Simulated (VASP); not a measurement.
# Si4N (C2/m) in VASP: single point with PBE

Aim: the single point of Si4N with PBE.

Everything below comes from runs of VASP 6.6.1. Logs are shortened: lines on timing, memory, paths and dates and some standing lists are left out, and cuts for length are marked.

### 1 The cell of the first run

The structure is monoclinic, space group C2/m (No. 12). Conventional cell: a = 4.883 Å, b = 5.735 Å, c = 5.499 Å, α = 90.00°, β = 107.40°, γ = 90.00°. Si (site symmetry m) has 1 N at 1.69 Å within 2.2 Å. Within 3.5 Å of Si (site symmetry 2) lie 10 Si at 2.46 to 3.39 Å and 4 N at 3.02 to 3.49 Å. N (site symmetry 2/m) has 2 Si at 1.69 Å within 2.2 Å.

The cell was generated, and may not be a known phase.

### 2 Single point, PBE

Contents of INCAR:

```
SYSTEM = Si4N
ALGO = Normal
EDIFF = 1E-6
ENCUT = 600
GGA = PE
GGA_COMPAT = .FALSE.
ISIF = 2
ISMEAR = 0
LASPH = .TRUE.
LCHARG = .FALSE.
LREAL = .FALSE.
LWAVE = .FALSE.
NBANDS = 18
NELM = 120
PREC = Accurate
SIGMA = 0.2
```

Contents of KPOINTS:

```
k-points
0
G
  5 5 4
  0 0 0
```

Contents of POSCAR:

```
Si4N
1.0
    2.4347803363     -2.8673480468      0.1832055615
    2.4347803363      2.8673480468      0.1832055615
   -2.0335403507      0.0000000000      5.1095985628
Si N
4 1
Direct
    0.3571254300      0.3571254300      0.1480445460
    0.6428745700      0.6428745700      0.8519554540
    0.7835896567      0.2164103433      0.5000000000
    0.2164103433      0.7835896567      0.5000000000
    0.0000000000      0.0000000000      0.0000000000
```

Potentials or basis: VASP PAW PBE potentials, release 64 (Si, N).

On the command line:

```sh
$ cat potpaw_PBE.64/Si/POTCAR potpaw_PBE.64/N/POTCAR > POTCAR
$ mpirun -np 1 vasp_std > vasp.out
```

OUTCAR:

```text
SYSTEM = Si4N
   EDIFF = 1E-6
   ENCUT = 600
   GGA = PE
   ISIF = 2
   ISMEAR = 0
   LASPH = .TRUE.
   LREAL = .FALSE.
   NELM = 120
   PREC = Accurate

 ion  position               nearest neighbor table
   1  0.357  0.357  0.148-   5 1.69   2 2.44   4 2.46   3 2.46
   2  0.643  0.643  0.852-   5 1.69   1 2.44   4 2.46   3 2.46
   3  0.784  0.216  0.500-   1 2.46   2 2.46   4 2.47   4 2.47   4 2.48
   4  0.216  0.784  0.500-   1 2.46   2 2.46   3 2.47   3 2.47   3 2.48
   5  0.000  0.000  0.000-   2 1.69   1 1.69

  LATTYP: Found a base centered monoclinic cell.
 ALAT       =     4.8833265563
 B/A-ratio  =     1.1743421267
 C/A-ratio  =     1.1261563899
 COS(beta)  =    -0.2990184465

  Lattice vectors:

 A1 = (   2.4347803363,  -2.8673480468,   0.1832055615)
 A2 = (   2.4347803363,   2.8673480468,   0.1832055615)
 A3 = (  -2.0335403507,   0.0000000000,   5.1095985628)

Analysis of symmetry for initial positions (statically):
=====================================================================
 Subroutine PRICEL returns:
 Original cell was already a primitive cell.

 Routine SETGRP: Setting up the symmetry group for a
 base centered monoclinic supercell.

 Subroutine GETGRP returns: Found  4 space group operations
 (whereof  4 operations were pure point group operations)
 out of a pool of  4 trial point group operations.

The static configuration has the point symmetry C_2h.

Analysis of symmetry for dynamics (positions and initial velocities):
=====================================================================
 Subroutine PRICEL returns:
 Original cell was already a primitive cell.

 Routine SETGRP: Setting up the symmetry group for a
 base centered monoclinic supercell.

 Subroutine GETGRP returns: Found  4 space group operations
 (whereof  4 operations were pure point group operations)
 out of a pool of  4 trial point group operations.

The dynamic configuration has the point symmetry C_2h.

 Subroutine INISYM returns: Found  4 space group operations
 (whereof  4 operations are pure point group operations),
 and found     1 'primitive' translations

----------------------------------------------------------------------------------------

                                     Primitive cell
[... 96 lines left out ...]
   NELM   =    120;   NELMIN=  2; NELMDL= -5     # of ELM steps
   EDIFF  = 0.1E-05   stopping-criterion for ELM
   LREAL  =      F    real-space projection
   EDIFFG = 0.1E-04   stopping-criterion for IOM
   NSW    =      0    number of steps for IOM
   IBRION =     -1    ionic relax: 0-MD 1-quasi-New 2-CG
   NFREE  =      0    steps in history (QN), initial steepest desc. (CG)
   ISIF   =      2    stress and relaxation
   ISYM   =      2    0-nonsym 1-usesym 2-fastsym
   POTIM  = 0.5000    time-step for ionic-motion
   TEBEG  =    0.0;   TEEND  =   0.0 temperature during run
   PSTRESS=    0.0 pullay stress
   NELECT =      21.0000    total number of electrons
   NUPDOWN=      -1.0000    fix difference up-down
   EMIN   =  10.00;   EMAX   =-10.00  energy-range for DOS
   EFERMI =   0.00;   METHOD = LEGACY
   ISMEAR =     0;   SIGMA  =   0.20  broadening in eV -4-tet -1-fermi 0-gaus
   EFERMI_NEDOS =   21; number of points for ismear=-14 and -15
   IALGO  =     38    algorithm
   IMIX   =      4    mixing-type and parameters
     AMIX     =   0.40;   BMIX     =  1.00
     AMIX_MAG =   1.60;   BMIX_MAG =  1.00
  volume/ion in A,a.u.               =      14.70        99.17
  Fermi-wavevector in a.u.,A,eV,Ry     =   1.078344  2.037775 15.821210  1.162826
  Thomas-Fermi vector in A             =   2.214280
   LORBIT       =      0    0 simple, 1 ext, 2 COOP (PROOUT), +10 PAW based schemes
   GGA     = PE    functional components
   LHFCALC =     F    Hartree Fock is set to
   AEXX    =    0.0000 exact exchange contribution
   IVDW    =     0    specifies the selected vdW correction
   LEPSILON=     F    determine dielectric tensor
   LRPA    =     F    only Hartree local field effects (RPA)
 non-spin polarized calculation
 Gauss-broadening in eV      SIGMA  =   0.20
  energy-cutoff  :      600.00
  volume of cell :       73.48
 maximum number of plane-waves:      2471
 NGX is ok and might be reduce to    30
   NGX = 15   NGY = 15   NGZ = 21

 number of electron      20.9999998 magnetization

 Free energy of the ion-electron system (eV)
  ---------------------------------------------------
  ext. energy  EPLUGINS =         0.00000000
  ---------------------------------------------------
  free energy    TOTEN  =       -28.80159917 eV

  energy without entropy =      -28.75857495  energy(sigma->0) =      -28.78008706

 E-fermi :   7.4306     XC(G=0): -10.5804

 val. band max:        7.4117881498   @ k =   0.4000   0.0000   0.5000
 cond. band min:       7.5063302101   @ k =   0.2000   0.2000   0.0000
 fundamental gap:      0.0945420603
 Fermi energy:         7.4306257577

 k-point     1 :       0.0000    0.0000    0.0000
  band No.  band energies     occupation
      1      -8.4600      2.00000
      2      -3.8106      2.00000
      3      -1.0882      2.00000
      4       1.8107      2.00000
      5       1.9032      2.00000
      6       4.6959      2.00000
[... 481 lines left out ...]
      5       2.1802      2.00000
      6       2.4150      2.00000
[... 10 lines left out ...]
     17      13.5819      0.00000
     18      13.8457      0.00000

 [... further k-points ...]

------------------------ aborting loop because EDIFF is reached ----------------------------------------

  FORCE on cell =-STRESS in cart. coord.  units (eV):
  Direction    XX          YY          ZZ          XY          YZ          ZX
  --------------------------------------------------------------------------------------
  -------------------------------------------------------------------------------------
  Total       -0.1158534     -0.1296224      0.1154669      0.0000000      0.0000000      0.0769209
  in kB       -2.5260848     -2.8263056      2.5176573      0.0000000      0.0000000      1.6771944
  external PRESSURE =      -0.9449110 kB  Pullay stress =       0.0000000 kB

 VOLUME and BASIS-vectors are now :
 -----------------------------------------------------------------------------
  energy-cutoff  :      600.00
  volume of cell :       73.48
      direct lattice vectors                 reciprocal lattice vectors
     2.434780336 -2.867348047  0.183205562     0.199386425 -0.174377157  0.079352680
     2.434780336  2.867348047  0.183205562     0.199386425  0.174377157  0.079352680
    -2.033540351  0.000000000  5.109598563    -0.014298071  0.000000000  0.190019682

 POSITION                                       TOTAL-FORCE (eV/Angst)
 -----------------------------------------------------------------------------------
      1.43799      0.00000      0.88730         0.024904      0.000000      0.032383
      1.39803      0.00000      4.58871        -0.024904      0.000000     -0.032383
      1.41801     -1.62630      2.73800        -0.000000      0.004933     -0.000000
      1.41801      1.62630      2.73800         0.000000     -0.004933     -0.000000
      0.00000      0.00000      0.00000         0.000000      0.000000     -0.000000
 -----------------------------------------------------------------------------------
    total drift:                                0.000000     -0.000000      0.000000

  FREE ENERGIE OF THE ION-ELECTRON SYSTEM (eV)
  ---------------------------------------------------
  free  energy   TOTEN  =       -28.8015991695 eV

  energy  without entropy=      -28.7585749454  energy(sigma->0) =      -28.78008706
```

stdout:

```text
POSCAR found type information on POSCAR SiN
 POSCAR found :  2 types and       5 ions
 scaLAPACK will be used
 LDA part: xc-table for (Slater+PW92), standard interpolation
 POSCAR, INCAR and KPOINTS ok, starting setup
 FFT: planning ... GRIDC
 FFT: planning ... GRID_SOFT
 FFT: planning ... GRID
 WAVECAR not read
 entering main loop
```

It took 40 s on 1 thread of Intel Xeon 8481C, shared host; peak memory 0.21 GiB.

What came out:

- Free energy: -28.8016 eV
- Pressure: -0.1 GPa
- Largest force: 0.041 eV/Å
- Band gap on the k mesh: zero (an odd number of electrons rules out a gap without spin polarisation)

Forces on the atoms (eV/Å):
```
Si   0.025  0.000  0.032
Si  -0.025  0.000 -0.032
Si   0.000  0.005  0.000
Si   0.000 -0.005  0.000
N    0.000  0.000  0.000
```

Stress tensor (GPa, compression positive):
```
-0.25  0.00  0.17
 0.00 -0.28  0.00
 0.17  0.00  0.25
```

Levels at points of the mesh, in eV from the Fermi level:
```tsv
k point	band 7	band 8	band 9	band 10	band 11	band 12	band 13	band 14	band 15	band 16
(0.00, 0.00, 0.00)	-2.43	-2.22	-2.05	-1.60	-0.27	1.94	3.63	4.60	4.62	5.08
(0.00, 0.00, 0.50)	-2.83	-2.24	-2.20	-1.39	0.60	1.83	2.61	2.93	4.11	4.78
```

Caveat: an odd number of electrons without spin polarisation forces a metal; a magnetic or distorted state may lie lower.

The gap in the log of VASP goes by the Fermi energy; the results here count the filled bands.